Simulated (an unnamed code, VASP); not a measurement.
**One calculation of Mo, two programs**

File INCAR:

```
SYSTEM = Mo
PREC = Accurate
ENCUT = 520
EDIFF = 1E-7
ISMEAR = -1
SIGMA = 0.3
LREAL = .False.
LASPH = .True.
NELM = 80
ALGO = Normal
ISIF = 2
LWAVE = .False.
LCHARG = .False.
GGA = CA
NBANDS = 13
```

Contents of KPOINTS:

```
Automatic mesh
0
Gamma
  14 14 14
  0 0 0
```

The input POSCAR:

```
Mo
1.0
   -1.5565618036      1.5565618036      1.5565618036
    1.5565618036     -1.5565618036      1.5565618036
    1.5565618036      1.5565618036     -1.5565618036
Mo
1
Direct
    0.0000000000      0.0000000000      0.0000000000
```

Input for the unnamed code:

```yaml
crystal:
  lattice:
    - [-1.5565618036, 1.5565618036, 1.5565618036]
    - [1.5565618036, -1.5565618036, 1.5565618036]
    - [1.5565618036, 1.5565618036, -1.5565618036]
  atoms:
    - { symbol: Mo, position: [0.0, 0.0, 0.0] }
hamiltonian:
  xc: lda
  pseudopotentials:
    kind: paw
    paw:
      Mo: "pseudopotentials/Mo.paw"
basis:
  ecutwfc: 420
  fft_grid_basis: typed
kpoints:
  mp_grid: { grid: [14, 14, 14], shift: [0, 0, 0] }
magnetization:
  spin_polarized: false
scf:
  occupations: { method: fermi_dirac, width: 0.3 }
  lower_state_search: "off"
output:
  stress: true
```

Alike in both runs: task single point; functional LDA; k mesh 14 × 14 × 14; occupations fermi-dirac, width 0.3 eV; no spin polarisation.

```csv
,VASP,unnamed code
version,VASP 6.6.1,unnamed code
potentials or method,"VASP PAW LDA potentials, release 64 (Mo_sv), cutoff 520 eV","plane waves (420 eV) with PAW, scalar-relativistic"
valence electrons in the cell,14,14
```

The unnamed code gave:

- pressure (GPa): 0.4

Question: What did VASP give for the same quantities?

Answer: Pressure (GPa): 1.6.

LDA's correlation is that of Perdew and Zunger in VASP and of Perdew and Wang (1992) in the unnamed code.

How long it took:

- unnamed code: 0.71 s of wall time on 2 threads of an Arm Neoverse V1, started by `dft run input.yaml --threads 2 --pin off --max-ram 5120MiB --backend cpu --events-out ev --progress --plain --runs-dir out`.

Each run was timed once on a host shared with other jobs, which can slow it. A run may also have computed things that aren't shown. The unnamed code was a development build.
